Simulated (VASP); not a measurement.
Wanted: the native input for a VASP 6.6.1 run.

```
Task                   : single point
Functional             : PBE
Potentials or basis    : VASP PAW PBE potentials, release 64 (Pa, Sb)
Cutoff                 : 520 eV
k mesh                 : 8 × 8 × 8
Occupations            : gaussian, width 0.05 eV
Spin                   : collinear spin
Starting moments       : [1.92, 0.0] μB
Hubbard terms          : Pa f U = 3.0 eV
Dipole correction      : no
Further INCAR settings : ALGO = Fast; EDIFF = 1e-06; NBANDS = 20
```

The structure of PaSb lies in POSCAR:

```
PaSb
1.0
    0.0000000000      3.6181989661      3.6181989661
    3.6181989661      0.0000000000      3.6181989661
    3.6181989661      3.6181989661      0.0000000000
Pa Sb
1 1
Direct
    0.0000000000      0.0000000000      0.0000000000
    0.2500000000      0.2500000000      0.2500000000
```

The input as run:

INCAR

```
  ALGO = Fast
  EDIFF = 1E-6
  ENCUT = 520
  GGA = PE
  ISIF = 2
  ISMEAR = 0
  ISPIN = 2
  LASPH = T
  LCHARG = T
  LDAU = T
  LDAUJ = 0 0
  LDAUL = 3 -1
  LDAUPRINT = 1
  LDAUTYPE = 2
  LDAUU = 3 0
  LELF = T
  LMAXMIX = 6
  LORBIT = 11
  LREAL = F
  LVHAR = T
  LWAVE = F
  MAGMOM = 1.92 0
  NBANDS = 20
  NELM = 150
  PREC = Accurate
  SIGMA = 0.05
```

KPOINTS

```
k-points
0
Gamma
  8 8 8
```

Potentials or basis: VASP PAW PBE potentials, release 64 (Pa, Sb).

Launch:

```console
$ cat potpaw_PBE.64/Pa/POTCAR potpaw_PBE.64/Sb/POTCAR > POTCAR
$ mpirun -np 1 vasp_std > vasp.out
```

It gave:

```
Pressure                                              : -3.9 GPa
Net moment                                            : 1.40 μB per cell
Site moments                                          : Pa +1.22; Sb -0.04 μB
Valence electrons inside the program's atomic spheres : Pa 10.24; Sb 2.53
```

Caveat: the cell stands under tension; the U is typed as a test and isn't derived for this compound.

Wall time 2.7 min on 1 thread of Intel(R) Xeon(R) Platinum 8488C (Sapphire Rapids), with other jobs on the host, peak memory 0.36 GiB.
